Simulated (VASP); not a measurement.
# Zr2TiB2 (I4/mmm) in VASP: single point with PBE

Aim: the single point of Zr2TiB2 with PBE.

All numbers are computed with VASP 6.6.1; they aren't measurements. Logs are shortened: lines on timing, memory, paths and dates and some standing lists are left out, and cuts for length are marked.

## 1. The cell of the first run

Symmetry: I4/mmm, No. 139, tetragonal system. Conventional cell: a = 4.446 Å, b = 4.446 Å, c = 8.562 Å, α = 90.00°, β = 90.00°, γ = 90.00°. Within 3.1 Å of Zr (site symmetry 4mm) lie 4 B at 2.32 Å and 1 Ti at 2.79 Å and 1 Zr at 2.98 Å. Within 3.7 Å of Ti (site symmetry 4/mmm) lie 10 Zr at 2.79 to 3.48 Å and 8 B at 3.09 Å. Within 3.2 Å of B (site symmetry -4m2) lie 4 Zr at 2.32 Å and 4 Ti at 3.09 Å and 4 B at 3.14 Å.

The cell was generated, and may not be a known phase.

## 2. Single point, PBE

INCAR

```
SYSTEM = Zr2TiB2
PREC = Accurate ; ENCUT = 640
EDIFF = 1E-6 ; ISMEAR = 0
SIGMA = 0.1 ; LREAL = .False.
LASPH = .True. ; NELM = 300
ALGO = All ; ISIF = 2
LWAVE = .False. ; LCHARG = .False.
GGA = PE ; NBANDS = 29
GGA_COMPAT = .False. ; ISEARCH = 1
KPAR = 4
```

KPOINTS

```
regular mesh
0
Gamma
  6 6 6
  0 0 0
```

POSCAR

```
Zr2TiB2
1.0
   -2.2229332048      2.2229332048      4.2807551810
    2.2229332048     -2.2229332048      4.2807551810
    2.2229332048      2.2229332048     -4.2807551810
Zr Ti B
2 1 2
Direct
    0.3257140176      0.3257140176      0.0000000000
    0.6742859824      0.6742859824      0.0000000000
    0.0000000000      0.0000000000      0.0000000000
    0.2500000000      0.7500000000      0.5000000000
    0.7500000000      0.2500000000      0.5000000000
```

Potentials or basis: VASP PAW PBE potentials, release 64 (Zr_sv, Ti_sv, B).

Launch:

```
> cat potpaw_PBE.64/Zr_sv/POTCAR potpaw_PBE.64/Ti_sv/POTCAR potpaw_PBE.64/B/POTCAR > POTCAR
> mpirun -np 4 vasp_std > vasp.out
```

OUTCAR:

```text
SYSTEM = Zr2TiB2
   PREC = Accurate
   ENCUT = 640
   EDIFF = 1E-6
   ISMEAR = 0
   LREAL = .False.
   LASPH = .True.
   NELM = 300
   ISIF = 2
   GGA = PE

 ion  position               nearest neighbor table
   1  0.326  0.326  0.000-   4 2.32   5 2.32   4 2.32   5 2.32   3 2.79   2 2.98   2 3.40   2 3.40
                             2 3.40   2 3.40
   2  0.674  0.674  0.000-   4 2.32   5 2.32   4 2.32   5 2.32   3 2.79   1 2.98   1 3.40   1 3.40
                             1 3.40   1 3.40
   3  0.000  0.000  0.000-   1 2.79   2 2.79
   4  0.250  0.750  0.500-   1 2.32   2 2.32   1 2.32   2 2.32
   5  0.750  0.250  0.500-   1 2.32   2 2.32   1 2.32   2 2.32

  LATTYP: Found a body centered tetragonal cell.
 ALAT       =     4.4458664096
 C/A-ratio  =     1.9257237112

  Lattice vectors:

 A1 = (  -2.2229332048,   2.2229332048,   4.2807551810)
 A2 = (   2.2229332048,  -2.2229332048,   4.2807551810)
 A3 = (   2.2229332048,   2.2229332048,  -4.2807551810)

Analysis of symmetry for initial positions (statically):
=====================================================================
 Subroutine PRICEL returns:
 Original cell was already a primitive cell.

 Routine SETGRP: Setting up the symmetry group for a
 body centered tetragonal supercell.

 Subroutine GETGRP returns: Found 16 space group operations
 (whereof 16 operations were pure point group operations)
 out of a pool of 16 trial point group operations.

The static configuration has the point symmetry D_4h.

Analysis of symmetry for dynamics (positions and initial velocities):
=====================================================================
 Subroutine PRICEL returns:
 Original cell was already a primitive cell.

 Routine SETGRP: Setting up the symmetry group for a
 body centered tetragonal supercell.

 Subroutine GETGRP returns: Found 16 space group operations
 (whereof 16 operations were pure point group operations)
 out of a pool of 16 trial point group operations.

The dynamic configuration has the point symmetry D_4h.

 Subroutine INISYM returns: Found 16 space group operations
 (whereof 16 operations are pure point group operations),
 and found     1 'primitive' translations

----------------------------------------------------------------------------------------

                                     Primitive cell

  volume of cell :      84.6122

  direct lattice vectors                    reciprocal lattice vectors
    -2.222933205  2.222933205  4.280755181     0.000000000  0.224928036  0.116801821
     2.222933205 -2.222933205  4.280755181     0.224928036  0.000000000  0.116801821
     2.222933205  2.222933205 -4.280755181     0.224928036  0.224928036  0.000000000

  length of vectors
     5.311094895  5.311094895  5.311094895     0.253446812  0.253446812  0.318096279

  position of ions in fractional coordinates (direct lattice)
     0.325714018  0.325714018  0.000000000
     0.674285982  0.674285982  0.000000000
     0.000000000  0.000000000  0.000000000
     0.250000000  0.750000000  0.500000000
     0.750000000  0.250000000  0.500000000

  ion indices of the primitive-cell ions
   primitive index   ion index
                 1           1
                 2           2
                 3           3
                 4           4
                 5           5

----------------------------------------------------------------------------------------

 KPOINTS: regular mesh

Automatic generation of k-mesh.
 Grid dimensions read from file:
 generate k-points for:    6    6    6

 Generating k-lattice:

  Cartesian coordinates                     Fractional coordinates (reciprocal lattice)
     0.000000000  0.037488006  0.019466970     0.166666667 -0.000000000  0.000000000
     0.037488006  0.000000000  0.019466970    -0.000000000  0.166666667  0.000000000
     0.037488006  0.037488006  0.000000000     0.000000000  0.000000000  0.166666667

  Length of vectors
     0.042241135  0.042241135  0.053016047

  Shift w.r.t. Gamma in fractional coordinates (k-lattice)
     0.000000000  0.000000000  0.000000000

 Subroutine IBZKPT returns following result:
 ===========================================

 Found     30 irreducible k-points:

 Following reciprocal coordinates:
            Coordinates               Weight
  0.000000  0.000000  0.000000      1.000000
  0.166667 -0.000000  0.000000      8.000000
  0.333333 -0.000000  0.000000      8.000000
  0.500000  0.000000  0.000000      4.000000
  0.166667  0.166667  0.000000      8.000000
  0.333333  0.166667  0.000000     16.000000
[... 16 lines left out ...]
 -0.333333 -0.333333  0.166667      8.000000
 -0.166667 -0.333333  0.166667      8.000000
 [... further k-points ...]
   k-points           NKPTS =     30   k-points in BZ     NKDIM =     30   number of bands    NBANDS=     29
   number of dos      NEDOS =    301   number of ions     NIONS =      5
   total plane-waves  NPLWV = 110592
   dimension x,y,z NGX =    48 NGY =   48 NGZ =   48
   dimension x,y,z NGXF=    96 NGYF=   96 NGZF=   96
   ions per type =               2   1   2
   NGX,Y,Z   is equivalent  to a cutoff of  15.02, 15.02, 15.02 a.u.
   NGXF,Y,Z  is equivalent  to a cutoff of  30.05, 30.05, 30.05 a.u.
 SYSTEM =  Zr2TiB2
   PREC   = accura    normal or accurate (medium, high low for compatibility)
   ISTART =      0    job   : 0-new  1-cont  2-samecut
   ICHARG =      2    charge: 1-file 2-atom 10-const
   ISPIN  =      1    spin polarized calculation?
   LNONCOLLINEAR =      F non collinear calculations
   LSORBIT =      F    spin-orbit coupling
   LASPH  =      T    aspherical Exc in radial PAW
   ENCUT  =  640.0 eV  47.04 Ry    6.86 a.u.  10.96 10.96 10.96*2*pi/ulx,y,z
   NELM   =    300;   NELMIN=  2; NELMDL= -5     # of ELM steps
   EDIFF  = 0.1E-05   stopping-criterion for ELM
   LREAL  =      F    real-space projection
   EDIFFG = 0.1E-04   stopping-criterion for IOM
   NSW    =      0    number of steps for IOM
   IBRION =     -1    ionic relax: 0-MD 1-quasi-New 2-CG
   NFREE  =      0    steps in history (QN), initial steepest desc. (CG)
   ISIF   =      2    stress and relaxation
   ISYM   =      2    0-nonsym 1-usesym 2-fastsym
   POTIM  = 0.5000    time-step for ionic-motion
   TEBEG  =    0.0;   TEEND  =   0.0 temperature during run
   PSTRESS=    0.0 pullay stress
   NELECT =      42.0000    total number of electrons
   NUPDOWN=      -1.0000    fix difference up-down
   EMIN   =  10.00;   EMAX   =-10.00  energy-range for DOS
   EFERMI =   0.00;   METHOD = LEGACY
   ISMEAR =     0;   SIGMA  =   0.10  broadening in eV -4-tet -1-fermi 0-gaus
   EFERMI_NEDOS =   21; number of points for ismear=-14 and -15
   IALGO  =     58    algorithm
   IMIX   =      4    mixing-type and parameters
     AMIX     =   0.40;   BMIX     =  1.00
     AMIX_MAG =   1.60;   BMIX_MAG =  1.00
  volume/ion in A,a.u.               =      16.92       114.20
  Fermi-wavevector in a.u.,A,eV,Ry     =   1.296224  2.449509 22.860477  1.680198
  Thomas-Fermi vector in A             =   2.427694
   LORBIT       =      0    0 simple, 1 ext, 2 COOP (PROOUT), +10 PAW based schemes
   GGA     = PE    functional components
   LHFCALC =     F    Hartree Fock is set to
   AEXX    =    0.0000 exact exchange contribution
   IVDW    =     0    specifies the selected vdW correction
   LEPSILON=     F    determine dielectric tensor
   LRPA    =     F    only Hartree local field effects (RPA)
 non-spin polarized calculation
 Gauss-broadening in eV      SIGMA  =   0.10
  energy-cutoff  :      640.00
  volume of cell :       84.61
 maximum number of plane-waves:      3132
 NGX is ok and might be reduce to    48

 number of electron      42.0000002 magnetization

 Free energy of the ion-electron system (eV)
  ---------------------------------------------------
  ext. energy  EPLUGINS =         0.00000000
  ---------------------------------------------------
  free energy    TOTEN  =       -36.66833500 eV

  energy without entropy =      -36.62976522  energy(sigma->0) =      -36.64905011

 E-fermi :   6.9939     XC(G=0): -10.8744

 val. band max:        6.9654249433   @ k =  -0.3333   0.3333   0.1667
 cond. band min:       7.0018433083   @ k =   0.5000   0.0000   0.0000
 fundamental gap:      0.0364183650
 Fermi energy:         6.9938704316

 k-point     1 :       0.0000    0.0000    0.0000
  band No.  band energies     occupation
      1     -50.3553      2.00000
      2     -40.6905      2.00000
      3     -40.5822      2.00000
      4     -26.6081      2.00000
      5     -26.6081      2.00000
      6     -26.5591      2.00000
[... 21 lines left out ...]
     28      10.9468      0.00000
     29      10.9468      0.00000

 k-point     2 :       0.1667   -0.0000    0.0000
  band No.  band energies     occupation
      1     -50.3553      2.00000
      2     -40.6853      2.00000
      3     -40.5873      2.00000
      4     -26.6088      2.00000
      5     -26.6081      2.00000
      6     -26.5589      2.00000
[... 21 lines left out ...]
     28      10.1789      0.00000
     29      11.1284      0.00000

 k-point     3 :       0.3333   -0.0000    0.0000
  band No.  band energies     occupation
      1     -50.3552      2.00000
      2     -40.6728      2.00000
      3     -40.5998      2.00000
      4     -26.6103      2.00000
      5     -26.6080      2.00000
      6     -26.5584      2.00000
[... 21 lines left out ...]
     28      10.2731      0.00000
     29      11.2145      0.00000

 k-point     4 :       0.5000    0.0000    0.0000
  band No.  band energies     occupation
      1     -50.3552      2.00000
      2     -40.6645      2.00000
      3     -40.6080      2.00000
      4     -26.6111      2.00000
      5     -26.6080      2.00000
      6     -26.5581      2.00000
[... 597 lines left out ...]
     28       9.9486      0.00000
     29      10.8070      0.00000

 k-point    23 :      -0.3333   -0.3333    0.1667
  band No.  band energies     occupation
      1     -50.3552      2.00000
      2     -40.6617      2.00000
      3     -40.6113      2.00000
      4     -26.6093      2.00000
      5     -26.6090      2.00000
      6     -26.5575      2.00000
[... 21 lines left out ...]
     28       9.9629      0.00000
     29      10.2733      0.00000

 k-point    24 :      -0.1667   -0.3333    0.1667
  band No.  band energies     occupation
      1     -50.3553      2.00000
      2     -40.6729      2.00000
      3     -40.6001      2.00000
      4     -26.6091      2.00000
      5     -26.6083      2.00000
      6     -26.5582      2.00000
[... 21 lines left out ...]
     28       9.9716      0.00000
     29      10.7006      0.00000

 [... further k-points ...]

------------------------ aborting loop because EDIFF is reached ----------------------------------------

  FORCE on cell =-STRESS in cart. coord.  units (eV):
  Direction    XX          YY          ZZ          XY          YZ          ZX
  --------------------------------------------------------------------------------------
  -------------------------------------------------------------------------------------
  Total       -0.0413934     -0.0413934     -0.0146383      0.0000000      0.0000000     -0.0000000
  in kB       -0.7838063     -0.7838063     -0.2771838      0.0000000      0.0000000     -0.0000000
  external PRESSURE =      -0.6149321 kB  Pullay stress =       0.0000000 kB

 VOLUME and BASIS-vectors are now :
 -----------------------------------------------------------------------------
  energy-cutoff  :      640.00
  volume of cell :       84.61
      direct lattice vectors                 reciprocal lattice vectors
    -2.222933205  2.222933205  4.280755181     0.000000000  0.224928036  0.116801821
     2.222933205 -2.222933205  4.280755181     0.224928036  0.000000000  0.116801821
     2.222933205  2.222933205 -4.280755181     0.224928036  0.224928036  0.000000000

 POSITION                                       TOTAL-FORCE (eV/Angst)
 -----------------------------------------------------------------------------------
      0.00000      0.00000      2.78860        -0.000000     -0.000000     -0.025998
      0.00000      0.00000      5.77291         0.000000      0.000000      0.025998
      0.00000      0.00000      0.00000        -0.000000     -0.000000     -0.000000
      2.22293      0.00000      2.14038        -0.000000     -0.000000     -0.000000
      0.00000      2.22293      2.14038        -0.000000     -0.000000     -0.000000
 -----------------------------------------------------------------------------------
    total drift:                                0.000000     -0.000000      0.000000

  FREE ENERGIE OF THE ION-ELECTRON SYSTEM (eV)
  ---------------------------------------------------
  free  energy   TOTEN  =       -36.6683349983 eV

  energy  without entropy=      -36.6297676805  energy(sigma->0) =      -36.64905134
```

It took 2.7 min on 4 MPI ranks of Intel Xeon Platinum 8375C at 2.90GHz (Ice Lake), shared host; peak memory 0.45 GiB.

Results:

| Property | Result |
| --- | --- |
| Free energy | -36.6683 eV |
| Pressure | -0.1 GPa |
| Largest force | 0.026 eV/Å |
| Band gap on the k mesh | zero (bands 21 and 22 overlap by 0.63 eV) |

Forces in eV/Å, atoms in the order of the input:
```
Zr   0.000  0.000 -0.026
Zr   0.000  0.000  0.026
Ti   0.000  0.000  0.000
B    0.000  0.000  0.000
B    0.000  0.000  0.000
```

Levels at points of the mesh, in eV from the Fermi level:
```csv
k point,band 17,band 18,band 19,band 20,band 21,band 22,band 23,band 24,band 25,band 26
"(0.00, 0.00, 0.00)",-1.72,-1.72,-0.87,-0.61,-0.28,-0.28,0.12,1.96,1.96,2.04
"(0.50, 0.00, 0.00)",-1.52,-1.50,-1.36,-0.82,-0.05,0.01,0.04,1.18,1.48,1.94
"(0.50, 0.50, 0.00)",-2.42,-1.34,-0.74,-0.58,-0.51,-0.17,0.23,1.30,1.46,1.52
"(0.50, 0.50, 0.50)",-1.29,-1.29,-0.44,-0.44,0.14,0.49,0.61,0.99,2.07,2.07
```

The gap in the log of VASP goes by the Fermi energy; the results here count the filled bands.